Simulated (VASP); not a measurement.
Here is a VASP 6.6.1 calculation.

The input INCAR:

```
ALGO = Normal
DIPOL = 0.5 0.5 0.707
EDIFF = 1E-6
ENCUT = 520
GGA = PE
GGA_COMPAT = False
IDIPOL = 3
ISIF = 2
ISMEAR = 1
LASPH = True
LCHARG = False
LDIPOL = True
LREAL = False
LWAVE = False
NBANDS = 27
NELM = 120
NELMDL = -8
PREC = Accurate
SIGMA = 0.1
```

KPOINTS

```
k-points
0
Gamma
  12 12 1
```

POSCAR

```
Si2Ni
1.0
    3.9524619548      0.0000000000      0.0000000000
   -1.9762309774      3.4229324603      0.0000000000
    0.0000000000      0.0000000000     28.8510985302
Si Ni
4 2
Direct
    0.6666666667      0.3333333333      0.6266561550
    1.0000000000      0.0000000000      0.6783579025
    0.3333333333      0.6666666667      0.7366434436
    0.6666666667      0.3333333333      0.7839352407
    0.3333333333      0.6666666667      0.6555661385
    1.0000000000      0.0000000000      0.7602616591
```

Potentials or basis: VASP PAW PBE potentials, release 64 (Si, Ni).

Run with:

```sh
$ cat potpaw_PBE.64/Si/POTCAR potpaw_PBE.64/Ni/POTCAR > POTCAR
$ mpirun -np 1 vasp_std > vasp.out
```

Q: Estimate the largest force.

A: 0.764 eV/Å.

Q: Estimate the band gap on the k mesh.

A: Zero (bands 18 and 19 overlap by 1.75 eV).

Forces in eV/Å, atoms in the order of the input:
```
Si   0.000  0.000  0.764
Si   0.000  0.000 -0.302
Si   0.000  0.000 -0.003
Si   0.000  0.000 -0.115
Ni   0.000  0.000 -0.261
Ni   0.000  0.000 -0.082
```

Spin polarisation is off, so any magnetic state and its effect on volume and gap are missing.

Timing: the PBE single point behind this (6 atoms in its input) took 6.8 min of wall time on one MPI rank of Intel Xeon (Emerald Rapids). The host was shared with other jobs, which can slow a run.
